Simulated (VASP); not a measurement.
Input of a VASP 6.6.1 run:

Contents of INCAR:

```
PREC     = Accurate       # precision mode
ENCUT    = 500            # plane-wave cutoff, eV
EDIFF    = 1E-6           # SCF threshold, eV
ISMEAR   = 0              # smearing method
SIGMA    = 0.2            # smearing width, eV
LREAL    = F              # projectors in reciprocal space
LASPH    = T              # aspherical terms in the spheres
NELM     = 120            # most SCF steps
ALGO     = Normal         # electronic algorithm
ISIF     = 2              # what is computed and relaxed
LWAVE    = F              # write WAVECAR
LCHARG   = F              # write CHGCAR
GGA      = PE             # functional
NBANDS   = 33             # bands
GGA_COMPAT= F
```

The input KPOINTS:

```
Automatic mesh
0
Gamma
  3 3 3
```

Contents of POSCAR:

```
SiTe7
1.0
    4.5215382620      2.5946565923      4.0271336339
   -4.2840153667      2.6471889738      3.7230055296
    0.1647075987     -5.0182368880      3.7309862162
Si Te
1 7
Direct
    0.9716770043      0.9861986627      0.9865902037
   -0.0046841425      0.0021379325      0.5490238668
   -0.0050484485      0.5488264747      0.0010487254
    0.5582638512      0.0114815832      0.0128533262
    0.4996334569      0.0122254439      0.5200941804
    0.5314836242      0.5072084062      0.5068564313
    0.4998835527      0.5201711555      0.0127771198
    0.0358011015      0.4987603413      0.4977661463
```

Potentials or basis: VASP PAW PBE potentials, release 64 (Si, Te).

The run is started by

```sh
$ cat potpaw_PBE.64/Si/POTCAR potpaw_PBE.64/Te/POTCAR > POTCAR
$ mpirun -np 1 vasp_std > vasp.out
```

Q: Estimate the largest force.

A: 0.028 eV/Å.

Q: Estimate the pressure.

A: 0.0 GPa.

Q: Estimate the band gap on the k mesh.

A: Zero (bands 23 and 24 overlap by 1.66 eV).

Forces on the atoms (eV/Å):
```
Si  -0.010 -0.004  0.021
Te   0.003  0.014 -0.019
Te   0.011 -0.005 -0.005
Te  -0.024 -0.002 -0.015
Te   0.021 -0.005  0.010
Te  -0.018 -0.013  0.013
Te   0.011  0.015 -0.006
Te   0.005  0.000  0.000
```

Caveat: spin-orbit coupling is left out, which moves the levels of the heavy elements.

The PBE single point behind this (8 atoms in its input) took 3 min of wall time on one MPI rank of Intel Xeon 8481C. The host was shared with other jobs, which can slow a run.
